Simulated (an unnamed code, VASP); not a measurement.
One calculation of TiSi2, two programs

File POSCAR:

```
TiSi2
1.0
    1.7412493300     -6.6679286942      0.0000000000
    1.7412493300      6.6679286942      0.0000000000
    0.0000000000      0.0000000000      3.5169900368
Ti Si
2 4
Direct
    0.1031180800      0.8968819200      0.2500000000
    0.8968819200      0.1031180800      0.7500000000
    0.7503148200      0.2496851800      0.2500000000
    0.2496851800      0.7503148200      0.7500000000
    0.4417485500      0.5582514500      0.2500000000
    0.5582514500      0.4417485500      0.7500000000
```

File INCAR.step1:

```
SYSTEM = TiSi2
ALGO = Normal ; EDIFF = 1E-4
ENCUT = 520 ; GGA = PE
ISMEAR = -1 ; LASPH = .True.
LCHARG = .False. ; LREAL = .False.
LWAVE = .True. ; NBANDS = 29
NELM = 60 ; PREC = Accurate
SIGMA = 0.05
```

File INCAR.step2:

```
SYSTEM = TiSi2
ALGO = Normal ; EDIFF = 1E-6
ENCUT = 520 ; ISIF = 2
ISMEAR = -1 ; ISTART = 1
LASPH = .True. ; LCHARG = .True.
LELF = .True. ; LMIXTAU = .True.
LREAL = .False. ; LVHAR = .True.
LWAVE = .False. ; METAGGA = R2SCAN
NBANDS = 29 ; NELM = 60
PREC = Accurate ; SIGMA = 0.05
```

KPOINTS

```
k-points
0
Gamma
  8 8 8
  0 0 0
```

Contents of input.yaml:

```yaml
crystal:
  lattice:
    - [1.74124933, -6.6679286942, 0.0]
    - [1.74124933, 6.6679286942, 0.0]
    - [0.0, 0.0, 3.5169900368]
  atoms:
    - { symbol: Ti, position: [0.10311808, 0.89688192, 0.25] }
    - { symbol: Ti, position: [0.89688192, 0.10311808, 0.75] }
    - { symbol: Si, position: [0.75031482, 0.24968518, 0.25] }
    - { symbol: Si, position: [0.24968518, 0.75031482, 0.75] }
    - { symbol: Si, position: [0.44174855, 0.55825145, 0.25] }
    - { symbol: Si, position: [0.55825145, 0.44174855, 0.75] }
hamiltonian:
  xc: r2scan
  pseudopotentials: { kind: paw }
kpoints:
  mp_grid: { grid: [8, 8, 8] }
scf:
  occupations: { method: fermi_dirac, width: 0.05 }
output:
  forces: true
  stress: true
  eigenvalues: true
  write_density: true
  write_potential: true
  elf: true
  volumetric_format: npy
```

Alike in both runs: task single point; functional r2SCAN; k mesh 8 × 8 × 8; occupations fermi-dirac, width 0.05 eV; no spin polarisation.

```csv
,VASP,unnamed code
version,VASP 6.6.1,unnamed code
potentials or method,"VASP PAW PBE potentials, release 64 (Ti_sv, Si)",unnamed-code PAW
plane-wave cutoff (eV),520,500
valence electrons in the cell,40,40
```

```tsv
	VASP	unnamed code	unnamed code less VASP
gap on the k mesh at the Fermi level (eV)	none	none	-
pressure (GPa)	6.6	6.3	-0.32
traceless stress, the component that is largest in VASP (GPa)	-0.97	-1.08	-0.114
rms of the force components (eV/Å)	0.068	0.074	+0.0057
```

VASP's potentials were made for PBE, not for r2SCAN. Atom by atom the forces differ by 0.006 eV/Å (rms over components). A gap of «none» marks a metal or a gap that the smearing closes.

How long it took:

- unnamed code: 24 s of wall time on 1 thread of an Intel Xeon at 2.3 GHz, started by `dft run input.yaml --threads 1 --pin off --max-ram 3584MiB --backend cpu --events-out ev --progress --plain --runs-dir out`.

Each time is that of a single run on a shared host, so it is rough. A time includes anything else that the run computed. The unnamed code was a development build. These times show the scale of the cost.
